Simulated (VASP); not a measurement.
The system is FeCo3.

```
CELL_PARAMETERS angstrom
3.53570 0.00000 0.00000
0.00000 3.53570 0.00000
0.00000 0.00000 3.53570
ATOMIC_POSITIONS crystal
Fe 0.00000 0.00000 0.00000
Co 0.50000 0.50000 0.00000
Co 0.50000 0.00000 0.50000
Co 0.00000 0.50000 0.50000
```

Base run:

```yaml
Program: VASP 6.6.1
Functional: PBEsol
Potentials_or_basis: VASP PAW PBE potentials, release 64 (Fe, Co)
Cutoff: 520 eV
k_mesh: 12 × 12 × 12
Occupations: gaussian, width 0.1 eV
Spin: no spin polarisation
```

Its results: band gap on the k mesh zero (an odd number of electrons rules out a gap without spin polarisation); pressure -26.0 GPa.

Task: The run is repeated on the same cell with these changes: functional from PBEsol to r2SCAN; further incar settings from ALGO = Fast; EDIFF = 1e-07; NBANDS = 26 to ALGO = Normal; EDIFF = 1e-07; NBANDS = 26. What comes out?

Result: Band gap on the k mesh zero (an odd number of electrons rules out a gap without spin polarisation); pressure -24.1 GPa.

Caveats: the cell stands under tension; the PAW data sets were made with another functional, which shifts forces and pressure a little; the run has no spin polarisation.

Wall times with 4 atoms in the input: PBEsol single point, 51 s; r2SCAN single point, 2.7 min. They ran on one MPI rank of Intel Xeon 6975P-C (Granite Rapids). Launch command: `mpirun -np 1 vasp_std > vasp.out`. Each time covers all that its run computed. The hosts were shared, so the times are rough.
